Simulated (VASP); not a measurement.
Al, 1 atom in the cell. The typed cell holds 1 atom: a = 2.857 Å, b = 2.857 Å, c = 2.857 Å, α = 120.01°, β = 120.00°, γ = 89.99°. 

| Property | Result |
| --- | --- |
| Program | VASP 6.6.1 |
| Task | single point |
| Functional | PBE |
| Potentials or basis | VASP PAW PBE potentials, release 64 (Al) |
| Cutoff | 520 eV |
| k mesh | 26 × 26 × 26 |
| Occupations | gaussian, width 0.1 eV |
| Spin | no spin polarisation |
| Dipole correction | no |
| Further INCAR settings | ALGO = Fast; EDIFF = 1e-07; NBANDS = 8 |

Potentials or basis: VASP PAW PBE potentials, release 64 (Al).

Command:

```console
$ cat potpaw_PBE.64/Al/POTCAR > POTCAR
$ mpirun -np 1 vasp_std > vasp.out
```

Hardware: 1 thread of Intel(R) Xeon(R) Platinum 8488C (Sapphire Rapids) (shared host).

**Question.** How long does it take, and how much memory?

**Answer.** It took 2.7 min on 1 thread of Intel(R) Xeon(R) Platinum 8488C (Sapphire Rapids), on a shared host, peak memory 0.38 GiB. Counts: scf iterations 12, k points 2471.
